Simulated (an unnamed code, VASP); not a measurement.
**One calculation of BaTiO3, two programs**

```
CELL_PARAMETERS angstrom
3.97232 0.00000 0.00000
0.00000 3.97232 0.00000
0.00000 0.00000 4.11238
ATOMIC_POSITIONS crystal
Ba 0.00000 0.00000 0.01693
Ti 0.50000 0.50000 0.47453
O 0.50000 0.50000 0.03157
O 0.50000 0.00000 0.51464
O 0.00000 0.50000 0.51464
```

Change from the starting cell: all Ba atoms moved +0.100 Å, as atom 1 along Cartesian [0 0 1].

Alike in both runs: task single point; functional r2SCAN; k mesh 8 × 8 × 8; occupations gaussian, width 0.05 eV; no spin polarisation.

|  | VASP | unnamed code |
| --- | --- | --- |
| version | VASP 6.6.1 | unnamed code |
| potentials or method | VASP PAW PBE potentials, release 64 (Ba_sv, Ti_sv, O) | scalar-relativistic, plane waves, PAW |
| plane-wave cutoff (eV) | 520 | 500 |
| valence electrons in the cell | 40 | 40 |

The unnamed code gave:

```
gap on the k mesh at the Fermi level (eV)                     : 2.19
least direct gap on the mesh (eV)                             : 2.67
pressure (GPa)                                                : 0.1
traceless stress, the component that is largest in VASP (GPa) : -0.33
rms of the force components (eV/Å)                            : 0.186
```

Problem. What did VASP give for the same quantities?

Solution. gap on the k mesh at the Fermi level (eV): 2.18; least direct gap on the mesh (eV): 2.68; pressure (GPa): 2.0; traceless stress, the component that is largest in VASP (GPa): -0.24; rms of the force components (eV/Å): 0.219.

VASP's potentials were made for PBE, not for r2SCAN. Atom by atom the forces differ by 0.063 eV/Å (rms over components). The functional is the same, so the differences come from potentials, cutoffs and numerics.

Neither program's run includes spin-orbit coupling.

Time and hardware:

|  | VASP | unnamed code |
| --- | --- | --- |
| wall time | not given | 54 s |
| run on | 1 core | 1 thread |
| processor | Intel Xeon Platinum 8488C (Sapphire Rapids) | Intel Xeon at 2.5 GHz (Skylake/Cascade Lake) |
| launch command | `mpirun -np 1 vasp_std > vasp.out` | `dft run input.yaml --threads 1 --pin off --max-ram 2560MiB --backend cpu --events-out ev --progress --plain --runs-dir out` |

Each run was timed once on a shared host, so it is rough. A time includes anything else that the run computed. The unnamed code was a development build. These times show the scale of the cost.
